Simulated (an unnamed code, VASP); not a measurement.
MnNi2Cl6 in VASP and in the unnamed code

INCAR

```
  PREC = Accurate
  ENCUT = 600
  EDIFF = 1E-6
  ISMEAR = -1
  SIGMA = 0.1
  LREAL = False
  LASPH = True
  NELM = 120
  ALGO = Normal
  ISIF = 2
  LWAVE = False
  LCHARG = False
  GGA = PE
  NBANDS = 48
  ISYM = 0
  GGA_COMPAT = False
```

File KPOINTS:

```
Automatic mesh
0
Gamma
  4 4 4
```

File POSCAR:

```
MnNi2Cl6
1.0
    0.0000000000      4.4947490000      4.4947490000
    4.4947490000      0.0000000000      4.4947490000
    4.4947490000      4.4947490000      0.0000000000
Cl Ni Mn
6 2 1
Direct
    0.7640000000      0.2360000000      0.2360000000
    0.2360000000      0.7640000000      0.2360000000
    0.2360000000      0.7640000000      0.7640000000
    0.7640000000      0.2360000000      0.7640000000
    0.2360000000      0.2360000000      0.7640000000
    0.7640000000      0.7640000000      0.2360000000
    0.2500000000      0.2500000000      0.2500000000
    0.7500000000      0.7500000000      0.7500000000
    0.0000000000      0.0000000000      0.0000000000
```

Input for the unnamed code:

```yaml
crystal:
  lattice:
    - [0.0, 4.494749, 4.494749]
    - [4.494749, 0.0, 4.494749]
    - [4.494749, 4.494749, 0.0]
  atoms:
    - { symbol: Cl, position: [0.764, 0.236, 0.236] }
    - { symbol: Cl, position: [0.236, 0.764, 0.236] }
    - { symbol: Cl, position: [0.236, 0.764, 0.764] }
    - { symbol: Cl, position: [0.764, 0.236, 0.764] }
    - { symbol: Cl, position: [0.236, 0.236, 0.764] }
    - { symbol: Cl, position: [0.764, 0.764, 0.236] }
    - { symbol: Ni, position: [0.25, 0.25, 0.25] }
    - { symbol: Ni, position: [0.75, 0.75, 0.75] }
    - { symbol: Mn, position: [0.0, 0.0, 0.0] }
  symmetry: { detect: false }
kpoints:
  mp_grid: { grid: [4, 4, 4], shift: [0, 0, 0] }
magnetization:
  spin_polarized: false
scf:
  occupations: { method: fermi_dirac }
  lower_state_search: "off"
  mixing: { algorithm: anderson, beta: 0.3 }
hamiltonian:
  pseudopotentials: { kind: paw }
  xc: pbe
basis:
  ecutwfc: 420
output:
  forces: true
  stress: true
  eigenvalues: true
```

Alike in both runs: task single point; functional PBE; k mesh 4 × 4 × 4; no spin polarisation.

|  | VASP | unnamed code |
| --- | --- | --- |
| version | VASP 6.6.1 | unnamed code |
| potentials or method | VASP PAW PBE potentials, release 64 (Cl, Ni, Mn_pv), cutoff 600 eV | PAW plane waves |
| occupations | fermi-dirac, width 0.1 eV | fermi-dirac |
| valence electrons in the cell | 75 | 93 |

|  | VASP | unnamed code | unnamed code less VASP |
| --- | --- | --- | --- |
| gap on the k mesh at the Fermi level (eV) | none | none | - |
| pressure (GPa) | 5.6 | 5.7 | +0.11 |
| rms of the force components (eV/Å) | 0.884 | 0.890 | +0.0067 |

Atom by atom the forces differ by 0.007 eV/Å (rms over components). A gap of «none» marks a metal or a gap that the smearing closes. VASP's potentials hold 75 valence electrons a cell and the unnamed code's 93, so a difference there can come from the potentials and not from the codes.

Run times:

- unnamed code: 17 s of wall time on 1 thread of an Intel Xeon 6975P-C (Granite Rapids), started by `dft run input.yaml --threads 1 --pin off --max-ram 2560MiB --backend cpu --events-out ev --progress --plain --runs-dir out`.

Each time is that of a single run on a host shared with other jobs, which can slow it. A run may also have computed things that aren't shown. The unnamed code was a development build. These times show the scale of the cost.
